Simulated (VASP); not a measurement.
# Ca (Fd-3m) in VASP: notebook

Runs on Ca. Level: PBE. Tasks: single point.

Everything below comes from runs of VASP 6.6.1. Logs are shortened: lines on timing, memory, paths and dates and some standing lists are left out, and cuts for length are marked.

## Step 1: The cell of the first run

The structure is cubic, space group Fd-3m (No. 227). The conventional cell has a = 8.597 Å, b = 8.597 Å, c = 8.597 Å, α = 90.00°, β = 90.00°, γ = 90.00°. Within 4.9 Å of Ca (site symmetry -43m) lie 4 Ca at 3.72 Å.

This isn't the form of Ca at room conditions, which is fcc.

## Step 2: Single point, PBE

Input file INCAR:

```
SYSTEM = Ca
PREC = Accurate
ENCUT = 520
EDIFF = 1E-6
ISMEAR = -1
SIGMA = 0.13605693000000002
LREAL = .False.
LASPH = .True.
NELM = 60
ALGO = Normal
ISIF = 2
LWAVE = .False.
LCHARG = .False.
GGA = PE
NBANDS = 17
```

Input file KPOINTS:

```
regular mesh
0
Gamma
  8 8 8
  0 0 0
```

Input file POSCAR:

```
Ca
1.0
    0.0000000000      4.2985212150      4.2985212150
    4.2985212150      0.0000000000      4.2985212150
    4.2985212150      4.2985212150      0.0000000000
Ca
2
Direct
    0.0000000000      0.0000000000      0.0000000000
    0.2500000000      0.2500000000      0.2500000000
```

Potentials or basis: VASP PAW PBE potentials, release 64 (Ca_sv).

The run is started by

```sh
$ cat potpaw_PBE.64/Ca_sv/POTCAR > POTCAR
$ mpirun -np 1 vasp_std > vasp.out
```

OUTCAR:

```text
SYSTEM = Ca
   PREC = Accurate
   ENCUT = 520
   EDIFF = 1E-6
   ISMEAR = -1
   LREAL = .False.
   LASPH = .True.
   NELM = 60
   ISIF = 2
   GGA = PE

 ion  position               nearest neighbor table
   1  0.000  0.000  0.000-
   2  0.250  0.250  0.250-

  LATTYP: Found a face centered cubic cell.
 ALAT       =     8.5970424300

  Lattice vectors:

 A1 = (   0.0000000000,   4.2985212150,   4.2985212150)
 A2 = (   4.2985212150,   0.0000000000,   4.2985212150)
 A3 = (   4.2985212150,   4.2985212150,   0.0000000000)

Analysis of symmetry for initial positions (statically):
=====================================================================
 Subroutine PRICEL returns:
 Original cell was already a primitive cell.

 Routine SETGRP: Setting up the symmetry group for a
 face centered cubic supercell.

 Subroutine GETGRP returns: Found 48 space group operations
 (whereof 24 operations were pure point group operations)
 out of a pool of 48 trial point group operations.

The static configuration has the point symmetry T_d .
 The point group associated with its full space group is O_h .

Analysis of symmetry for dynamics (positions and initial velocities):
=====================================================================
 Subroutine PRICEL returns:
 Original cell was already a primitive cell.

 Routine SETGRP: Setting up the symmetry group for a
 face centered cubic supercell.

 Subroutine GETGRP returns: Found 48 space group operations
 (whereof 24 operations were pure point group operations)
 out of a pool of 48 trial point group operations.

The dynamic configuration has the point symmetry T_d .
 The point group associated with its full space group is O_h .

 Subroutine INISYM returns: Found 48 space group operations
 (whereof 24 operations are pure point group operations),
 and found     1 'primitive' translations

----------------------------------------------------------------------------------------

                                     Primitive cell

  volume of cell :     158.8500

  direct lattice vectors                    reciprocal lattice vectors
     0.000000000  4.298521215  4.298521215    -0.116319072  0.116319072  0.116319072
     4.298521215  0.000000000  4.298521215     0.116319072 -0.116319072  0.116319072
     4.298521215  4.298521215  0.000000000     0.116319072  0.116319072 -0.116319072

  length of vectors
     6.079027000  6.079027000  6.079027000     0.201470543  0.201470543  0.201470543

  position of ions in fractional coordinates (direct lattice)
[... 79 lines left out ...]
   EDIFF  = 0.1E-05   stopping-criterion for ELM
   LREAL  =      F    real-space projection
   EDIFFG = 0.1E-04   stopping-criterion for IOM
   NSW    =      0    number of steps for IOM
   IBRION =     -1    ionic relax: 0-MD 1-quasi-New 2-CG
   NFREE  =      0    steps in history (QN), initial steepest desc. (CG)
   ISIF   =      2    stress and relaxation
   ISYM   =      2    0-nonsym 1-usesym 2-fastsym
   POTIM  = 0.5000    time-step for ionic-motion
   TEBEG  =    0.0;   TEEND  =   0.0 temperature during run
   PSTRESS=    0.0 pullay stress
   NELECT =      20.0000    total number of electrons
   NUPDOWN=      -1.0000    fix difference up-down
   EMIN   =  10.00;   EMAX   =-10.00  energy-range for DOS
   EFERMI =   0.00;   METHOD = LEGACY
   ISMEAR =    -1;   SIGMA  =   0.14  broadening in eV -4-tet -1-fermi 0-gaus
   EFERMI_NEDOS =   21; number of points for ismear=-14 and -15
   IALGO  =     38    algorithm
   IMIX   =      4    mixing-type and parameters
     AMIX     =   0.40;   BMIX     =  1.00
     AMIX_MAG =   1.60;   BMIX_MAG =  1.00
  volume/ion in A,a.u.               =      79.43       535.99
  Fermi-wavevector in a.u.,A,eV,Ry     =   0.820520  1.550558  9.160161  0.673253
  Thomas-Fermi vector in A             =   1.931517
   LORBIT       =      0    0 simple, 1 ext, 2 COOP (PROOUT), +10 PAW based schemes
   GGA     = PE    functional components
   LHFCALC =     F    Hartree Fock is set to
   AEXX    =    0.0000 exact exchange contribution
   IVDW    =     0    specifies the selected vdW correction
   LEPSILON=     F    determine dielectric tensor
   LRPA    =     F    only Hartree local field effects (RPA)
 non-spin polarized calculation
  energy-cutoff  :      520.00
  volume of cell :      158.85
 maximum number of plane-waves:      4314
 NGX is ok and might be reduce to    48

 number of electron      19.9999999 magnetization

 Free energy of the ion-electron system (eV)
  ---------------------------------------------------
  ext. energy  EPLUGINS =         0.00000000
  ---------------------------------------------------
  free energy    TOTEN  =        -1.87236979 eV

  energy without entropy =       -1.66999223  energy(sigma->0) =       -1.77118101

 E-fermi :  -0.0969     XC(G=0):  -5.8185

 val. band max:       -0.1076122623   @ k =  -0.3750   0.3750   0.1250
 cond. band min:      -0.0961321379   @ k =  -0.2500   0.5000   0.2500
 fundamental gap:      0.0114801244
 Fermi energy:        -0.0969232363

 k-point     1 :       0.0000    0.0000    0.0000
  band No.  band energies     occupation
      1     -43.2109      2.00000
      2     -43.1943      2.00000
      3     -24.1949      2.00000
      4     -24.1949      2.00000
      5     -24.1949      2.00000
      6     -24.1348      2.00000
[... 457 lines left out ...]
      4     -24.2025      2.00000
      5     -24.1808      2.00000
      6     -24.1495      2.00000
[... 9 lines left out ...]
     16       1.5588      0.00001
     17       1.7654      0.00000

 [... further k-points ...]

------------------------ aborting loop because EDIFF is reached ----------------------------------------

  FORCE on cell =-STRESS in cart. coord.  units (eV):
  Direction    XX          YY          ZZ          XY          YZ          ZX
  --------------------------------------------------------------------------------------
  -------------------------------------------------------------------------------------
  Total       -0.0061279     -0.0061279     -0.0061279      0.0000000      0.0000000     -0.0000000
  in kB       -0.0618070     -0.0618070     -0.0618070      0.0000000      0.0000000     -0.0000000
  external PRESSURE =      -0.0618070 kB  Pullay stress =       0.0000000 kB

 VOLUME and BASIS-vectors are now :
 -----------------------------------------------------------------------------
  energy-cutoff  :      520.00
  volume of cell :      158.85
      direct lattice vectors                 reciprocal lattice vectors
     0.000000000  4.298521215  4.298521215    -0.116319072  0.116319072  0.116319072
     4.298521215  0.000000000  4.298521215     0.116319072 -0.116319072  0.116319072
     4.298521215  4.298521215  0.000000000     0.116319072  0.116319072 -0.116319072

 POSITION                                       TOTAL-FORCE (eV/Angst)
 -----------------------------------------------------------------------------------
      0.00000      0.00000      0.00000         0.000000      0.000000     -0.000000
      2.14926      2.14926      2.14926        -0.000000     -0.000000      0.000000
 -----------------------------------------------------------------------------------
    total drift:                               -0.000000     -0.000000     -0.000000

  FREE ENERGIE OF THE ION-ELECTRON SYSTEM (eV)
  ---------------------------------------------------
  free  energy   TOTEN  =        -1.8723697889 eV

  energy  without entropy=       -1.6699922284  energy(sigma->0) =       -1.77118101
```

stdout:

```text
POSCAR found type information on POSCAR Ca
 POSCAR found :  1 types and       2 ions
 scaLAPACK will be used
 LDA part: xc-table for (Slater+PW92), standard interpolation
 POSCAR, INCAR and KPOINTS ok, starting setup
 FFT: planning ... GRIDC
 FFT: planning ... GRID_SOFT
 FFT: planning ... GRID
 WAVECAR not read
 entering main loop
```

Wall time 42 s (1 thread of Intel Xeon 8481C, shared host); peak memory 0.33 GiB.

What came out:

```yaml
Free_energy: -1.8724 eV
Pressure: 0.0 GPa
Band_gap_on_the_k_mesh: zero (bands 10 and 11 overlap by 0.79 eV)
```

## Step 3: Single point, PBE

INCAR is that of step 2.

KPOINTS is that of step 2.

POSCAR is that of step 2.

Potentials or basis: VASP PAW PBE potentials, release 64 (Ca_sv).

The run is started by

```sh
$ cat potpaw_PBE.64/Ca_sv/POTCAR > POTCAR
$ mpirun -np 1 vasp_std > vasp.out
```

Wall time 47 s (1 thread of Oxide Virtual Turin-like, shared host); peak memory 0.29 GiB.

It converged, with:

* Free energy: -1.8724 eV
* Pressure: 0.0 GPa
* Band gap on the k mesh: zero (bands 10 and 11 overlap by 0.79 eV)

Levels at points of the mesh, in eV from the Fermi level:
| k point | band 7 | band 8 | band 9 | band 10 | band 11 | band 12 | band 13 | band 14 |
| --- | --- | --- | --- | --- | --- | --- | --- | --- |
| (0.00, 0.00, 0.00) | -24.04 | -24.04 | -2.96 | 0.67 | 0.67 | 0.67 | 0.90 | 0.90 |
| (0.50, 0.00, 0.00) | -24.03 | -24.03 | -1.85 | -0.85 | 0.76 | 0.77 | 0.77 | 0.83 |
| (0.50, 0.50, 0.00) | -24.03 | -24.03 | -1.04 | -1.04 | 0.26 | 0.26 | 0.82 | 0.82 |
